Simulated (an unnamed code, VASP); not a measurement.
Two plane-wave programs on Be2SeO2

Contents of INCAR:

```
SYSTEM = Be2SeO2
  PREC = Accurate
  ENCUT = 600
  EDIFF = 1E-6
  ISMEAR = 0
  SIGMA = 0.2
  LREAL = .False.
  LASPH = .True.
  NELM = 80
  ALGO = Normal
  ISIF = 3
  LWAVE = .False.
  LCHARG = .False.
  GGA = PE
  IBRION = 2
  NSW = 36
  EDIFFG = -0.08
```

The input KPOINTS:

```
regular mesh
0
Gamma
  7 7 2
  0 0 0
```

POSCAR

```
Be2SeO2
1.0
    2.7500000000      0.0000000000      0.0000000000
   -1.3750000000      2.3815698600      0.0000000000
    0.0000000000      0.0000000000      8.8600000000
Be Se O
2 1 2
Direct
    0.3333333300      0.6666666700      0.4050000000
    0.6666666700      0.3333333300      0.5950000000
    0.0000000000      0.0000000000      0.0000000000
    0.6666666700      0.3333333300      0.4050000000
    0.3333333300      0.6666666700      0.5950000000
```

Input for the unnamed code:

```yaml
crystal:
  lattice:
    - [2.75, 0.0, 0.0]
    - [-1.375, 2.38156986, 0.0]
    - [0.0, 0.0, 8.86]
  atoms:
    - { symbol: Be, position: [0.33333333, 0.66666667, 0.405] }
    - { symbol: Be, position: [0.66666667, 0.33333333, 0.595] }
    - { symbol: Se, position: [0.0, 0.0, 0.0] }
    - { symbol: O, position: [0.66666667, 0.33333333, 0.405] }
    - { symbol: O, position: [0.33333333, 0.66666667, 0.595] }
basis:
  ecutwfc: 420
kpoints:
  mp_grid: { grid: [7, 7, 2] }
hamiltonian:
  xc: pbe
scf:
  occupations: { method: gaussian, width: 0.2 }
  lower_state_search: "off"
output:
  forces: true
  stress: true
  eigenvalues: true
relax:
  adjacent_minimum: "off"
  f_tol: 0.08
  max_steps: 16
  cell: { stress_tol: 0.8 }
```

Alike in both runs: task relaxation of cell and atoms; functional PBE; k mesh 7 × 7 × 2; occupations gaussian, width 0.2 eV; no spin polarisation.

```csv
,VASP,unnamed code
version,VASP 6.6.1,unnamed code
potentials or method,"VASP PAW PBE potentials, release 64 (Be, Se, O), cutoff 600 eV","scalar-relativistic, plane waves, PAW"
valence electrons in the cell,22,32
```

VASP gave:

* gap on the k mesh at the Fermi level, each at its own relaxed structure (eV): none
* relaxed volume (Å³/atom): 13.46
* relaxed length of the cell vector where the two differ most in proportion (Å): 10.412

Q: What did the unnamed code give for the same quantities?

A: gap on the k mesh at the Fermi level, each at its own relaxed structure (eV): none; relaxed volume (Å³/atom): 13.23; relaxed length of the cell vector where the two differ most in proportion (Å): 10.209.

A gap of «none» marks a metal or a gap that the smearing closes. VASP's potentials hold 22 valence electrons a cell and the unnamed code's 32, so a difference there can come from the potentials and not from the codes.

The k mesh is coarse, so the values compare programs but aren't converged. Noted on VASP's run: the volume moved by over 15 %.

Cost of the runs:

- unnamed code: 7.1 s of wall time on 1 thread of an AMD EPYC 9R45 (Zen 5), started by `dft run input.yaml --threads 1 --pin off --max-ram 2560MiB --backend cpu --events-out ev --progress --plain --runs-dir out`.

Each run was timed once on a shared host, so it is rough. The unnamed code's time covers its whole relaxation, of 11 steps. The unnamed code was a development build.
